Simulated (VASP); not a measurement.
# TaAl4 (Pm-3m) in VASP: single point with PBEsol+U

Aim: the single point of TaAl4 with PBEsol+U.

All numbers are computed with VASP 6.6.1; they aren't measurements. Logs are shortened: lines on timing, memory, paths and dates and some standing lists are left out, and cuts for length are marked.

## (1) The cell of the first run

It takes space group Pm-3m (No. 221, cubic). Conventional cell: a = 5.076 Å, b = 5.076 Å, c = 5.076 Å, α = 90.00°, β = 90.00°, γ = 90.00°. Within 3.3 Å of Ta (site symmetry m-3m) lie 6 Al at 2.54 Å. Al (site symmetry 4/mmm) has 2 Ta at 2.54 Å within 3.3 Å. Within 4.7 Å of Al (site symmetry m-3m) lie 12 Al at 3.59 Å and 8 Ta at 4.40 Å.

## (2) Single point, PBEsol+U

INCAR

```
PREC = Accurate
ENCUT = 500
EDIFF = 1E-6
ISMEAR = 0
SIGMA = 0.1
LREAL = False
LASPH = True
NELM = 200
ALGO = Normal
ISIF = 2
LWAVE = False
LCHARG = True
LMAXMIX = 4
LDAU = True
LDAUTYPE = 2
LDAUL = 2 -1
LDAUU = 2 0
LDAUJ = 0 0
LDAUPRINT = 1
GGA = PS
LELF = True
LVHAR = True
NBANDS = 20
GGA_COMPAT = False
```

KPOINTS

```
Automatic mesh
0
Gamma
  8 8 8
```

POSCAR

```
TaAl4
1.0
    5.0756230654      0.0000000000      0.0000000000
    0.0000000000      5.0756230654      0.0000000000
    0.0000000000      0.0000000000      5.0756230654
Ta Al
1 4
Direct
    0.5000000000      0.5000000000      0.5000000000
    0.0000000000      0.5000000000      0.5000000000
    0.5000000000      0.0000000000      0.5000000000
    0.5000000000      0.5000000000      0.0000000000
    0.0000000000      0.0000000000      0.0000000000
```

Potentials or basis: VASP PAW PBE potentials, release 64 (Ta_pv, Al).

On the command line:

```
$ cat potpaw_PBE.64/Ta_pv/POTCAR potpaw_PBE.64/Al/POTCAR > POTCAR
$ mpirun -np 1 vasp_std > vasp.out
```

OUTCAR:

```text
PREC = Accurate
   ENCUT = 500
   EDIFF = 1E-6
   ISMEAR = 0
   LREAL = False
   LASPH = True
   NELM = 200
   ISIF = 2
   GGA = PS

 ion  position               nearest neighbor table
   1  0.500  0.500  0.500-   2 2.54   3 2.54   4 2.54   4 2.54   3 2.54   2 2.54
   2  0.000  0.500  0.500-   1 2.54   1 2.54
   3  0.500  0.000  0.500-   1 2.54   1 2.54
   4  0.500  0.500  0.000-   1 2.54   1 2.54
   5  0.000  0.000  0.000-

  LATTYP: Found a simple cubic cell.
 ALAT       =     5.0756230654

  Lattice vectors:

 A1 = (   5.0756230654,   0.0000000000,   0.0000000000)
 A2 = (   0.0000000000,   5.0756230654,   0.0000000000)
 A3 = (   0.0000000000,   0.0000000000,   5.0756230654)

Analysis of symmetry for initial positions (statically):
=====================================================================
 Subroutine PRICEL returns:
 Original cell was already a primitive cell.

 Routine SETGRP: Setting up the symmetry group for a
 simple cubic supercell.

 Subroutine GETGRP returns: Found 48 space group operations
 (whereof 48 operations were pure point group operations)
 out of a pool of 48 trial point group operations.

The static configuration has the point symmetry O_h .

Analysis of symmetry for dynamics (positions and initial velocities):
=====================================================================
 Subroutine PRICEL returns:
 Original cell was already a primitive cell.

 Routine SETGRP: Setting up the symmetry group for a
 simple cubic supercell.

 Subroutine GETGRP returns: Found 48 space group operations
 (whereof 48 operations were pure point group operations)
 out of a pool of 48 trial point group operations.

The dynamic configuration has the point symmetry O_h .

 Subroutine INISYM returns: Found 48 space group operations
 (whereof 48 operations are pure point group operations),
 and found     1 'primitive' translations

[... 141 lines left out ...]
   NGX = 19   NGY = 19   NGZ = 19

atom =   1  type =  1  l = 2

 onsite density matrix

spin component  1

  0.1741 -0.0000 -0.0000 -0.0000  0.0000
 -0.0000  0.1741  0.0000 -0.0000  0.0000
 -0.0000  0.0000  0.3903  0.0000 -0.0000
 -0.0000 -0.0000  0.0000  0.1741 -0.0000
  0.0000  0.0000 -0.0000 -0.0000  0.3903

spin component  2

  0.1741 -0.0000 -0.0000 -0.0000  0.0000
 -0.0000  0.1741  0.0000 -0.0000  0.0000
 -0.0000  0.0000  0.3903  0.0000 -0.0000
 -0.0000 -0.0000  0.0000  0.1741 -0.0000
  0.0000  0.0000 -0.0000 -0.0000  0.3903

 occupancies and eigenvectors

  o =  0.1741  v =  1.0000  0.0000  0.0000  0.0000  0.0000  0.0000  0.0000  0.0000  0.0000  0.0000      0.0000  0.0000  0.0000  0.0000  0.0000  0.0000  0.0000  0.0000  0.0000  0.0000
  o =  0.1741  v =  0.0000  0.0000  0.0000  0.0000  0.0000  1.0000  0.0000  0.0000  0.0000  0.0000      0.0000  0.0000  0.0000  0.0000  0.0000  0.0000  0.0000  0.0000  0.0000  0.0000
  o =  0.1741  v =  0.0000  0.7965  0.0000  0.6046 -0.0000  0.0000  0.0000  0.0000  0.0000  0.0000      0.0000  0.0000  0.0000  0.0000  0.0000  0.0000  0.0000  0.0000  0.0000  0.0000
  o =  0.1741  v =  0.0000  0.0000  0.0000  0.0000  0.0000  0.0000  0.7965  0.0000  0.6046 -0.0000      0.0000  0.0000  0.0000  0.0000  0.0000  0.0000  0.0000  0.0000  0.0000  0.0000
  o =  0.1741  v =  0.0000  0.0000  0.0000  0.0000  0.0000  0.0000 -0.6046 -0.0000  0.7965  0.0000      0.0000  0.0000  0.0000  0.0000  0.0000  0.0000  0.0000  0.0000  0.0000  0.0000
  o =  0.1741  v =  0.0000 -0.6046 -0.0000  0.7965  0.0000  0.0000  0.0000  0.0000  0.0000  0.0000      0.0000  0.0000  0.0000  0.0000  0.0000  0.0000  0.0000  0.0000  0.0000  0.0000
  o =  0.3903  v =  0.0000  0.0000  0.0000  0.0000  0.0000  0.0000 -0.0000  1.0000 -0.0000 -0.0041      0.0000  0.0000  0.0000  0.0000  0.0000  0.0000  0.0000  0.0000  0.0000  0.0000
  o =  0.3903  v =  0.0000 -0.0000  1.0000 -0.0000 -0.0041  0.0000  0.0000  0.0000  0.0000  0.0000      0.0000  0.0000  0.0000  0.0000  0.0000  0.0000  0.0000  0.0000  0.0000  0.0000
  o =  0.3903  v =  0.0000  0.0000  0.0000  0.0000  0.0000  0.0000  0.0000  0.0041  0.0000  1.0000      0.0000  0.0000  0.0000  0.0000  0.0000  0.0000  0.0000  0.0000  0.0000  0.0000
  o =  0.3903  v =  0.0000  0.0000  0.0041  0.0000  1.0000  0.0000  0.0000  0.0000  0.0000  0.0000      0.0000  0.0000  0.0000  0.0000  0.0000  0.0000  0.0000  0.0000  0.0000  0.0000

 number of electron      23.0000000 magnetization

 Free energy of the ion-electron system (eV)
  ---------------------------------------------------
  ext. energy  EPLUGINS =         0.00000000
  ---------------------------------------------------
  free energy    TOTEN  =       -21.78095785 eV

  energy without entropy =      -21.74682687  energy(sigma->0) =      -21.76389236

 E-fermi :   2.9686     XC(G=0):  -8.9161

 val. band max:        2.9544777203   @ k =   0.5000   0.2500   0.1250
 cond. band min:       2.9773665005   @ k =   0.5000   0.5000   0.0000
 fundamental gap:      0.0228887802
 Fermi energy:         2.9685764707

 k-point     1 :       0.0000    0.0000    0.0000
  band No.  band energies     occupation
      1     -30.6401      2.00000
      2     -30.6401      2.00000
      3     -30.6401      2.00000
      4      -4.4408      2.00000
      5      -0.4534      2.00000
      6      -0.4534      2.00000
[... 541 lines left out ...]
     19       8.0337      0.00000
     20       8.2026      0.00000

 [... further k-points ...]
[... 5 lines left out ...]
  --------------------------------------------------------------------------------------
  -------------------------------------------------------------------------------------
  Total       -0.6539610     -0.6539610     -0.6539610     -0.0000000     -0.0000000      0.0000000
  in kB       -8.0129851     -8.0129851     -8.0129851     -0.0000000     -0.0000000      0.0000000
  external PRESSURE =      -8.0129851 kB  Pullay stress =       0.0000000 kB

 VOLUME and BASIS-vectors are now :
 -----------------------------------------------------------------------------
  energy-cutoff  :      500.00
  volume of cell :      130.76
      direct lattice vectors                 reciprocal lattice vectors
     5.075623065  0.000000000  0.000000000     0.197020147  0.000000000  0.000000000
     0.000000000  5.075623065  0.000000000     0.000000000  0.197020147  0.000000000
     0.000000000  0.000000000  5.075623065     0.000000000  0.000000000  0.197020147

 POSITION                                       TOTAL-FORCE (eV/Angst)
 -----------------------------------------------------------------------------------
      2.53781      2.53781      2.53781         0.000000      0.000000      0.000000
      0.00000      2.53781      2.53781         0.000000      0.000000      0.000000
      2.53781      0.00000      2.53781         0.000000      0.000000      0.000000
      2.53781      2.53781      0.00000         0.000000      0.000000      0.000000
      0.00000      0.00000      0.00000         0.000000      0.000000      0.000000
 -----------------------------------------------------------------------------------
    total drift:                               -0.000000      0.000000     -0.000000

  FREE ENERGIE OF THE ION-ELECTRON SYSTEM (eV)
  ---------------------------------------------------
  free  energy   TOTEN  =       -21.7809578451 eV

  energy  without entropy=      -21.7468268733  energy(sigma->0) =      -21.76389236
```

It took 2.7 min on 1 thread of Intel Xeon 8481C, shared host; peak memory 0.28 GiB.

What came out:

* Free energy: -21.7810 eV
* Pressure: -0.8 GPa
* Band gap on the k mesh: zero (an odd number of electrons rules out a gap without spin polarisation)

Levels at points of the mesh, in eV from the Fermi level:
```csv
k point,band 10,band 11,band 12,band 13,band 14,band 15
"(0.00, 0.00, 0.00)",-1.08,0.64,0.64,0.64,3.35,3.35
"(0.50, 0.00, 0.00)",-0.87,0.15,0.15,0.74,1.49,1.60
"(0.50, 0.50, 0.00)",-0.42,-0.42,0.01,1.31,1.44,1.44
"(0.50, 0.50, 0.50)",-2.48,-2.48,-0.61,-0.61,2.79,2.79
```

Eigenvalues of the final occupation matrices:
| site | spin | trace | eigenvalues |
| --- | --- | --- | --- |
| site 1 d | 1 | 1.30 | 0.17 0.17 0.17 0.39 0.39 |
| site 1 d | 2 | 1.30 | 0.17 0.17 0.17 0.39 0.39 |

Caveat: the PAW data sets were made with another functional, which shifts forces and pressure a little; spin-orbit coupling is left out, which moves the levels of the heavy elements; U without spin polarisation on a metal has little footing; the U is typed as a test and isn't derived for this compound.

The gap in the log of VASP goes by the Fermi energy; the results here count the filled bands.